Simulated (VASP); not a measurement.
# Nb (Im-3m) in VASP: single point with HSE06

Aim: the single point of Nb with HSE06.

All numbers are computed with VASP 6.6.1; they aren't measurements. Logs are shortened: lines on timing, memory, paths and dates and some standing lists are left out, and cuts for length are marked.

**1. The cell of the first run**

The structure is cubic, space group Im-3m (No. 229). Conventional cell: a = 3.315 Å, b = 3.315 Å, c = 3.315 Å, α = 90.00°, β = 90.00°, γ = 90.00°. Within 3.8 Å of Nb (site symmetry m-3m) lie 14 Nb at 2.87 to 3.32 Å.

**2. Single point, HSE06**

File POSCAR:

```
Nb
1.0
   -1.6576511184      1.6576511184      1.6576511184
    1.6576511184     -1.6576511184      1.6576511184
    1.6576511184      1.6576511184     -1.6576511184
Nb
1
Direct
    0.0000000000      0.0000000000      0.0000000000
```

File INCAR.step1:

```
PREC = Accurate ; ENCUT = 520
EDIFF = 1E-5 ; ISMEAR = 0
SIGMA = 0.05 ; LREAL = F
LASPH = T ; NELM = 80
ALGO = Normal ; ISIF = 2
LWAVE = T ; LCHARG = F
NBANDS = 12 ; GGA = PE
KPAR = 2
```

File INCAR.step2:

```
PREC = Accurate ; ENCUT = 520
EDIFF = 1E-6 ; ISMEAR = 0
SIGMA = 0.05 ; LREAL = F
LASPH = T ; NELM = 80
ALGO = Normal ; ISIF = 2
LWAVE = F ; LCHARG = F
GGA = PE ; LHFCALC = T
HFSCREEN = 0.2079 ; PRECFOCK = Normal
NBANDS = 12 ; ISTART = 1
KPAR = 2
```

File KPOINTS:

```
regular mesh
0
Gamma
  10 10 10
```

Potentials or basis: VASP PAW PBE potentials, release 64 (Nb_sv).

Run with:

```
> cat potpaw_PBE.64/Nb_sv/POTCAR > POTCAR
> cp INCAR.step1 INCAR
> mpirun -np 2 vasp_std > vasp.out
> cp INCAR.step2 INCAR
> mpirun -np 2 vasp_std > vasp.out
```

OUTCAR:

```text
PREC = Accurate
   ENCUT = 520
   EDIFF = 1E-6
   ISMEAR = 0
   LREAL = F
   LASPH = T
   NELM = 80
   ISIF = 2
   GGA = PE
   LHFCALC = T
   HFSCREEN = 0.2079
   PRECFOCK = Normal
   ISTART = 1

 ion  position               nearest neighbor table
   1  0.000  0.000  0.000-

  LATTYP: Found a body centered cubic cell.
 ALAT       =     3.3153022368

  Lattice vectors:

 A1 = (  -1.6576511184,   1.6576511184,   1.6576511184)
 A2 = (   1.6576511184,  -1.6576511184,   1.6576511184)
 A3 = (   1.6576511184,   1.6576511184,  -1.6576511184)

Analysis of symmetry for initial positions (statically):
=====================================================================
 Subroutine PRICEL returns:
 Original cell was already a primitive cell.

 Routine SETGRP: Setting up the symmetry group for a
 body centered cubic supercell.

 Subroutine GETGRP returns: Found 48 space group operations
 (whereof 48 operations were pure point group operations)
 out of a pool of 48 trial point group operations.

The static configuration has the point symmetry O_h .

Analysis of symmetry for dynamics (positions and initial velocities):
=====================================================================
 Subroutine PRICEL returns:
 Original cell was already a primitive cell.

 Routine SETGRP: Setting up the symmetry group for a
 body centered cubic supercell.

 Subroutine GETGRP returns: Found 48 space group operations
 (whereof 48 operations were pure point group operations)
 out of a pool of 48 trial point group operations.

The dynamic configuration has the point symmetry O_h .

 Subroutine INISYM returns: Found 48 space group operations
 (whereof 48 operations are pure point group operations),
 and found     1 'primitive' translations

----------------------------------------------------------------------------------------

                                     Primitive cell

  volume of cell :      18.2196

  direct lattice vectors                    reciprocal lattice vectors
    -1.657651118  1.657651118  1.657651118     0.000000000  0.301631625  0.301631625
     1.657651118 -1.657651118  1.657651118     0.301631625  0.000000000  0.301631625
     1.657651118  1.657651118 -1.657651118     0.301631625  0.301631625  0.000000000

  length of vectors
     2.871135958  2.871135958  2.871135958     0.426571534  0.426571534  0.426571534

  position of ions in fractional coordinates (direct lattice)
     0.000000000  0.000000000  0.000000000

  ion indices of the primitive-cell ions
   primitive index   ion index
                 1           1

----------------------------------------------------------------------------------------

 KPOINTS: regular mesh

Automatic generation of k-mesh.
 Grid dimensions read from file:
 generate k-points for:   10   10   10

 Generating k-lattice:

  Cartesian coordinates                     Fractional coordinates (reciprocal lattice)
     0.000000000  0.030163162  0.030163162     0.100000000  0.000000000  0.000000000
     0.030163162  0.000000000  0.030163162     0.000000000  0.100000000  0.000000000
     0.030163162  0.030163162  0.000000000     0.000000000  0.000000000  0.100000000

  Length of vectors
     0.042657153  0.042657153  0.042657153

  Shift w.r.t. Gamma in fractional coordinates (k-lattice)
     0.000000000  0.000000000  0.000000000

 Subroutine IBZKPT returns following result:
 ===========================================

 Found     47 irreducible k-points:

 Following reciprocal coordinates:
            Coordinates               Weight
  0.000000  0.000000  0.000000      1.000000
  0.100000  0.000000  0.000000     12.000000
  0.200000  0.000000  0.000000     12.000000
  0.300000  0.000000  0.000000     12.000000
  0.400000  0.000000  0.000000     12.000000
  0.500000  0.000000  0.000000      6.000000
[... 16 lines left out ...]
  0.300000  0.300000  0.100000      8.000000
 -0.300000  0.300000  0.100000     24.000000
 [... further k-points ...]
   k-points           NKPTS =     47   k-points in BZ     NKDIM =   1000   number of bands    NBANDS=     12
   number of dos      NEDOS =    301   number of ions     NIONS =      1
   total plane-waves  NPLWV =  13824
   dimension x,y,z NGX =    24 NGY =   24 NGZ =   24
   dimension x,y,z NGXF=    48 NGYF=   48 NGZF=   48
   ions per type =               1
   NGX,Y,Z   is equivalent  to a cutoff of  13.90, 13.90, 13.90 a.u.
   NGXF,Y,Z  is equivalent  to a cutoff of  27.79, 27.79, 27.79 a.u.
 SYSTEM =  unknown system
   PREC   = accura    normal or accurate (medium, high low for compatibility)
   ISTART =      1    job   : 0-new  1-cont  2-samecut
   ICHARG =      0    charge: 1-file 2-atom 10-const
   ISPIN  =      1    spin polarized calculation?
   LNONCOLLINEAR =      F non collinear calculations
   LSORBIT =      F    spin-orbit coupling
   LASPH  =      T    aspherical Exc in radial PAW
   ENCUT  =  520.0 eV  38.22 Ry    6.18 a.u.   5.34  5.34  5.34*2*pi/ulx,y,z
   NELM   =     80;   NELMIN=  2; NELMDL=  0     # of ELM steps
   EDIFF  = 0.1E-05   stopping-criterion for ELM
   LREAL  =      F    real-space projection
   EDIFFG = 0.1E-04   stopping-criterion for IOM
   NSW    =      0    number of steps for IOM
   IBRION =     -1    ionic relax: 0-MD 1-quasi-New 2-CG
   NFREE  =      0    steps in history (QN), initial steepest desc. (CG)
   ISIF   =      2    stress and relaxation
   ISYM   =      3    0-nonsym 1-usesym 2-fastsym
   POTIM  = 0.5000    time-step for ionic-motion
   TEBEG  =    0.0;   TEEND  =   0.0 temperature during run
   PSTRESS=    0.0 pullay stress
   NELECT =      13.0000    total number of electrons
   NUPDOWN=      -1.0000    fix difference up-down
   EMIN   =  10.00;   EMAX   =-10.00  energy-range for DOS
   EFERMI =   0.00;   METHOD = LEGACY
   ISMEAR =     0;   SIGMA  =   0.05  broadening in eV -4-tet -1-fermi 0-gaus
   EFERMI_NEDOS =   21; number of points for ismear=-14 and -15
   IALGO  =     38    algorithm
   IMIX   =      1    mixing-type and parameters
     AMIX     =   0.40;   BMIX     =  1.00
     AMIX_MAG =   1.60;   BMIX_MAG =  1.00
  volume/ion in A,a.u.               =      18.22       122.95
  Fermi-wavevector in a.u.,A,eV,Ry     =   1.462883  2.764447 29.116816  2.140026
  Thomas-Fermi vector in A             =   2.579043
   LORBIT       =      0    0 simple, 1 ext, 2 COOP (PROOUT), +10 PAW based schemes
   GGA     = PE    functional components
   LHFCALC =     T    Hartree Fock is set to
   PRECFOCK=normal    Normal, Fast or Accurate (Low or Medium for compatibility)
   ENCUT4O =  -1.0   cutoff for four orbital integrals eV
   NKREDX  =     1    reduce k-point grid by
   NKREDY  =     1    reduce k-point grid by
   NKREDZ  =     1    reduce k-point grid by
   AEXX    =    0.2500 exact exchange contribution
   HFSCREEN=    0.2079 screening length (either q_TF or 0.3 A-1)
   HFSCREENC=   0.2079 screening length for correlation (either q_TF or 0.3 A-1)
   ENCUTFOCK=  -1.0 apply spherical cutoff to Coloumb kernel
   IVDW    =     0    specifies the selected vdW correction
   LEPSILON=     F    determine dielectric tensor
   LRPA    =     F    only Hartree local field effects (RPA)
 non-spin polarized calculation
 Gauss-broadening in eV      SIGMA  =   0.05
  energy-cutoff  :      520.00
  volume of cell :       18.22
 maximum number of plane-waves:       502
 NGX is ok and might be reduce to    24

 number of electron      12.9999999 magnetization

 Free energy of the ion-electron system (eV)
  ---------------------------------------------------
  ext. energy  EPLUGINS =         0.00000000
  ---------------------------------------------------
  free energy    TOTEN  =       -11.79861233 eV

  energy without entropy =      -11.79489662  energy(sigma->0) =      -11.79675448

 E-fermi :  10.9137     XC(G=0): -10.1899

 val. band max:       10.9047371085   @ k =   0.3000   0.0000   0.0000
 cond. band min:      10.9151921526   @ k =   0.3000   0.1000   0.0000
 fundamental gap:      0.0104550441
 Fermi energy:        10.9137087329

 k-point     1 :       0.0000    0.0000    0.0000
  band No.  band energies     occupation
      1     -47.3708      2.00000
      2     -21.1860      2.00000
      3     -21.1859      2.00000
      4     -21.1859      2.00000
      5       3.9722      2.00000
      6      11.5327      0.00000
      7      11.5327      0.00000
      8      11.5327      0.00000
      9      14.9665      0.00000
     10      14.9665      0.00000
     11      25.9601      0.00000
     12      25.9601      0.00000

 k-point     2 :       0.1000    0.0000    0.0000
  band No.  band energies     occupation
      1     -47.3460      2.00000
      2     -21.3396      2.00000
      3     -21.2310      2.00000
      4     -21.1866      2.00000
      5       4.4248      2.00000
      6      11.2121      0.00000
      7      11.4160      0.00000
      8      11.9647      0.00000
      9      14.5679      0.00000
     10      14.9532      0.00000
     11      26.2966      0.00000
     12      26.7061      0.00000

 k-point     3 :       0.2000    0.0000    0.0000
  band No.  band energies     occupation
      1     -47.2806      2.00000
      2     -21.7288      2.00000
      3     -21.3467      2.00000
      4     -21.1880      2.00000
      5       5.5705      2.00000
      6      10.4708      2.00000
      7      10.9647      0.14884
      8      13.2003      0.00000
      9      14.2400      0.00000
     10      14.9881      0.00000
     11      26.5728      0.00000
     12      28.1739      0.00000

 k-point     4 :       0.3000    0.0000    0.0000
  band No.  band energies     occupation
      1     -47.1986      2.00000
      2     -22.1872      2.00000
      3     -21.4859      2.00000
      4     -21.1898      2.00000
      5       6.5999      2.00000
      6       9.6998      2.00000
      7      10.9047      1.20032
      8      14.5264      0.00000
      9      15.0432      0.00000
     10      15.1802      0.00000
     11      25.4060      0.00000
     12      26.9799      0.00000

 k-point     5 :       0.4000    0.0000    0.0000
  band No.  band energies     occupation
      1     -47.1314      2.00000
      2     -22.5419      2.00000
      3     -21.5957      2.00000
      4     -21.1914      2.00000
      5       6.7078      2.00000
      6       9.1609      2.00000
      7      12.1312      0.00000
      8      14.9025      0.00000
      9      15.4904      0.00000
     10      17.0397      0.00000
     11      23.8849      0.00000
     12      24.8722      0.00000
[... 228 lines left out ...]
      1     -47.0934      2.00000
      2     -22.3714      2.00000
      3     -21.8523      2.00000
      4     -21.4578      2.00000
      5       8.2742      2.00000
      6       9.0783      2.00000
      7      10.5733      2.00000
      8      15.3400      0.00000
      9      15.7331      0.00000
     10      20.8353      0.00000
     11      22.3168      0.00000
     12      24.5992      0.00000

 k-point    22 :      -0.2000    0.2000    0.1000
  band No.  band energies     occupation
      1     -47.2583      2.00000
      2     -21.7321      2.00000
      3     -21.3953      2.00000
      4     -21.3024      2.00000
      5       5.9631      2.00000
      6      10.8740      1.73912
      7      11.0585      0.00004
      8      12.9750      0.00000
      9      13.0247      0.00000
     10      15.6934      0.00000
     11      27.4081      0.00000
     12      28.3085      0.00000

 k-point    23 :       0.3000    0.3000    0.1000
  band No.  band energies     occupation
      1     -47.0833      2.00000
      2     -22.1342      2.00000
      3     -22.1342      2.00000
      4     -21.5023      2.00000
      5       8.4444      2.00000
      6       9.8454      2.00000
      7       9.8454      2.00000
      8      15.6090      0.00000
      9      15.6090      0.00000
     10      21.4552      0.00000
     11      22.8870      0.00000
     12      22.8870      0.00000

 k-point    24 :      -0.3000    0.3000    0.1000
  band No.  band energies     occupation
      1     -47.1787      2.00000
      2     -22.1648      2.00000
      3     -21.5373      2.00000
      4     -21.2993      2.00000
      5       6.9904      2.00000
      6      10.1610      2.00000
      7      10.5647      2.00000
      8      13.4743      0.00000
      9      14.8900      0.00000
     10      15.9105      0.00000
     11      25.6263      0.00000
     12      27.6359      0.00000

 [... further k-points ...]
[... 5 lines left out ...]
  --------------------------------------------------------------------------------------
  -------------------------------------------------------------------------------------
  Total       -0.3985326     -0.3985326     -0.3985326      0.0000000     -0.0000000     -0.0000000
  in kB      -35.0457247    -35.0457247    -35.0457247      0.0000000     -0.0000000     -0.0000000
  external PRESSURE =     -35.0457247 kB  Pullay stress =       0.0000000 kB

 VOLUME and BASIS-vectors are now :
 -----------------------------------------------------------------------------
  energy-cutoff  :      520.00
  volume of cell :       18.22
      direct lattice vectors                 reciprocal lattice vectors
    -1.657651118  1.657651118  1.657651118     0.000000000  0.301631625  0.301631625
     1.657651118 -1.657651118  1.657651118     0.301631625  0.000000000  0.301631625
     1.657651118  1.657651118 -1.657651118     0.301631625  0.301631625  0.000000000

 POSITION                                       TOTAL-FORCE (eV/Angst)
 -----------------------------------------------------------------------------------
      0.00000      0.00000      0.00000         0.000000     -0.000000      0.000000
 -----------------------------------------------------------------------------------
    total drift:                                0.000000      0.000000      0.000000

  FREE ENERGIE OF THE ION-ELECTRON SYSTEM (eV)
  ---------------------------------------------------
  free  energy   TOTEN  =       -11.7986123321 eV

  energy  without entropy=      -11.7948966191  energy(sigma->0) =      -11.79675448
```

Wall time 75 min (2 MPI ranks of Intel Xeon Platinum 8488C (Sapphire Rapids), shared host); peak memory 0.26 GiB.

Results:

* Free energy: -11.7986 eV
* Pressure: -3.5 GPa
* Band gap on the k mesh: zero (an odd number of electrons rules out a gap without spin polarisation)

Levels at points of the mesh, in eV from the Fermi level:
```csv
k point,band 3,band 4,band 5,band 6,band 7,band 8,band 9,band 10
"(0.00, 0.00, 0.00)",-32.10,-32.10,-6.94,0.62,0.62,0.62,4.05,4.05
"(0.50, 0.00, 0.00)",-32.55,-32.11,-4.32,-1.94,2.17,4.03,4.75,7.15
"(0.50, 0.50, 0.50)",-33.09,-33.09,-4.23,-4.23,6.35,6.35,6.35,9.68
```

Caveat: the cell stands under tension; the PAW data sets were made with another functional, which shifts forces and pressure a little.
